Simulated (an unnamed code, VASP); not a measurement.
**One calculation of ZrS, two programs**

```
Zr S
1.0
     0.00000    2.69680    2.69680
     2.69680    0.00000    2.69680
     2.69680    2.69680    0.00000
Zr S
1 1
Cartesian
  0.0000 0.0000 0.0000
  2.6968 2.6968 2.6968
```

Alike in both runs: task single point; functional r2SCAN; k mesh 14 × 14 × 14; occupations gaussian, width 0.1 eV; no spin polarisation.

|  | VASP | unnamed code |
| --- | --- | --- |
| version | VASP 6.6.1 | unnamed code |
| potentials or method | VASP PAW PBE potentials, release 64 (Zr_sv, S), cutoff 520 eV | scalar-relativistic, plane waves, PAW |
| valence electrons in the cell | 18 | 18 |

```csv
,VASP,unnamed code,unnamed code less VASP
gap on the k mesh at the Fermi level (eV),none,none,-
pressure (GPa),-10.8,-10.8,+0.01
```

VASP's potentials were made for PBE, not for r2SCAN. A gap of «none» marks a metal or a gap that the smearing closes. With one functional, cell and mesh, what is left measures potentials, basis and numerics.

Cost of the runs:

|  | VASP | unnamed code |
| --- | --- | --- |
| wall time | not given | 5.9 s |
| run on | 1 core | 1 thread |
| processor | AMD EPYC 9R45 (Zen 5) | Intel Xeon Platinum 8559C (Emerald Rapids) |
| launch command | `mpirun -np 1 vasp_std > vasp.out` | `dft run input.yaml --threads 1 --pin off --max-ram 2560MiB --backend cpu --events-out ev --progress --plain --runs-dir out` |

Each run was timed once on a shared host, so it is rough. A time includes anything else that the run computed. The unnamed code was a development build. These times show the scale of the cost.
